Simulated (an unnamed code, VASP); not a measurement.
# One calculation of InSe, two programs

The input INCAR:

```
PREC = Accurate
ENCUT = 400
EDIFF = 1E-6
ISMEAR = 0
SIGMA = 0.04
LREAL = False
LASPH = True
NELM = 120
ALGO = Normal
ISIF = 2
LWAVE = False
LCHARG = False
LDIPOL = True
IDIPOL = 3
DIPOL = 0.5 0.5 0.609
GGA = PS
NBANDS = 27
GGA_COMPAT = False
NELMDL = -8
```

KPOINTS

```
Automatic mesh
0
Gamma
  12 12 1
```

File POSCAR:

```
InSe
1.0
    3.9535531859      0.0000000000      0.0000000000
   -1.9767765929      3.4238774942      0.0000000000
    0.0000000000      0.0000000000     26.3400000000
Se In
2 2
Direct
    0.0000000000      0.0000000000      0.5069402701
    0.0000000000      0.0000000000      0.7110332098
    0.6666666667      0.3333333333      0.5567454049
    0.6666666667      0.3333333333      0.6616729435
```

Input for the unnamed code:

```yaml
crystal:
  lattice:
    - [3.9535531859, 0.0, 0.0]
    - [-1.9767765929, 3.4238774942, 0.0]
    - [0.0, 0.0, 26.34]
  atoms:
    - { symbol: Se, position: [0.0, 0.0, 0.5069402701] }
    - { symbol: In, position: [0.6666666667, 0.3333333333, 0.5567454049] }
    - { symbol: In, position: [0.6666666667, 0.3333333333, 0.6616729435] }
    - { symbol: Se, position: [0.0, 0.0, 0.7110332098] }
basis:
  ecutwfc: 420
kpoints:
  mp_grid: { grid: [12, 12, 1] }
hamiltonian:
  xc: pbesol
  pseudopotentials: { kind: paw, paw: { folder: soft_1 } }
scf:
  occupations: { method: gaussian, width: 0.04 }
  n_extra_bands: 7
  max_iter: 160
output:
  forces: true
  eigenvalues: true
  write_density: true
  write_potential: true
  elf: true
  volumetric_format: npy
efield:
  axis: 3
  dipole_correction: true
```

Alike in both runs: task single point; functional PBEsol; k mesh 12 × 12 × 1; occupations gaussian, width 0.04 eV; no spin polarisation.

|  | VASP | unnamed code |
| --- | --- | --- |
| version | VASP 6.6.1 | unnamed code |
| potentials or method | VASP PAW PBE potentials, release 64 (Se, In_d), cutoff 400 eV | scalar-relativistic, plane waves, PAW |
| valence electrons in the cell | 38 | 58 |

```csv
,VASP,unnamed code,unnamed code less VASP
gap on the k mesh at the Fermi level (eV),1.83,1.84,+0.009
least direct gap on the mesh (eV),1.91,1.92,+0.007
rms of the force components (eV/Å),0.027,0.027,+0.0005
```

VASP's potentials were made for PBE, not for PBEsol, and the unnamed code warns of the same on its side. VASP's potentials hold 38 valence electrons a cell and the unnamed code's 58, so a difference there can come from the potentials and not from the codes.

Time and hardware:

|  | unnamed code | VASP |
| --- | --- | --- |
| wall time | 13 s | not given |
| run on | 2 threads | 1 core |
| processor | Arm Neoverse V2 | Intel Xeon 6975P-C |
| launch command | `dft run input.yaml --threads 2 --pin off --max-ram 5120MiB --backend cpu --events-out ev --progress --plain --runs-dir out` | `mpirun -np 1 vasp_std > vasp.out` |

Each run was timed once on a host shared with other jobs, which can slow it. A run may also have computed things that aren't shown. The unnamed code was a development build.
